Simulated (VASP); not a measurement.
A run of VASP 6.6.1 is set up as follows.

Contents of POSCAR:

```
Na
1.0
    4.2800000000      0.0000000000      0.0000000000
    0.0000000000      4.2800000000      0.0000000000
    0.0000000000      0.0000000000      4.2800000000
Na
2
Direct
    0.0000000000      0.0000000000      0.0000000000
    0.5000000000      0.5000000000      0.5000000000
```

Contents of INCAR.step1:

```
  PREC = Accurate
  ENCUT = 600
  ISMEAR = -1
  SIGMA = 0.05
  LREAL = F
  LASPH = T
  NELM = 100
  GGA = PE
  ALGO = Normal
  EDIFF = 1E-4
  LWAVE = T
  LCHARG = F
```

INCAR.step2

```
  PREC = Accurate
  ENCUT = 600
  EDIFF = 1E-6
  ISMEAR = -1
  SIGMA = 0.05
  LREAL = F
  LASPH = T
  NELM = 100
  ALGO = Normal
  ISIF = 3
  LWAVE = F
  LCHARG = F
  METAGGA = R2SCAN
  LMIXTAU = T
  IBRION = 2
  NSW = 80
  EDIFFG = -0.03
  ISTART = 1
```

The input KPOINTS:

```
Automatic mesh
0
Gamma
  10 10 10
```

Potentials or basis: VASP PAW PBE potentials, release 64 (Na_pv).

The run is started by

```bash
$ cat potpaw_PBE.64/Na_pv/POTCAR > POTCAR
$ cp INCAR.step1 INCAR
$ mpirun -np 1 vasp_std > vasp.out
$ cp INCAR.step2 INCAR
$ mpirun -np 1 vasp_std > vasp.out
```

**Question.** Estimate the relaxed cell.

**Answer.** a = 4.214 Å, b = 4.214 Å, c = 4.214 Å, α = 90.00°, β = 90.00°, γ = 90.00°.

**Question.** Estimate the space group after relaxing (to 0.1 Å).

**Answer.** Im-3m (No. 229).

**Question.** Predict the relaxed volume.

**Answer.** 37.42 Å³/atom.

**Question.** Estimate the band gap on the k mesh.

**Answer.** Zero (bands 7 and 8 overlap by 4.01 eV).

Final structure:
```
CELL_PARAMETERS angstrom
4.21415 0.00000 0.00000
0.00000 4.21415 0.00000
0.00000 0.00000 4.21415
ATOMIC_POSITIONS crystal
Na 0.00000 0.00000 0.00000
Na 0.50000 0.50000 0.50000
```

Caveat: the PAW data sets were made with another functional, which shifts forces and pressure a little.

The r2SCAN cell relaxation behind this (2 atoms in its input) took 2.6 min (wall time) on one MPI rank of Intel Xeon 6975P-C (Granite Rapids). The host was shared, so the time is rough.
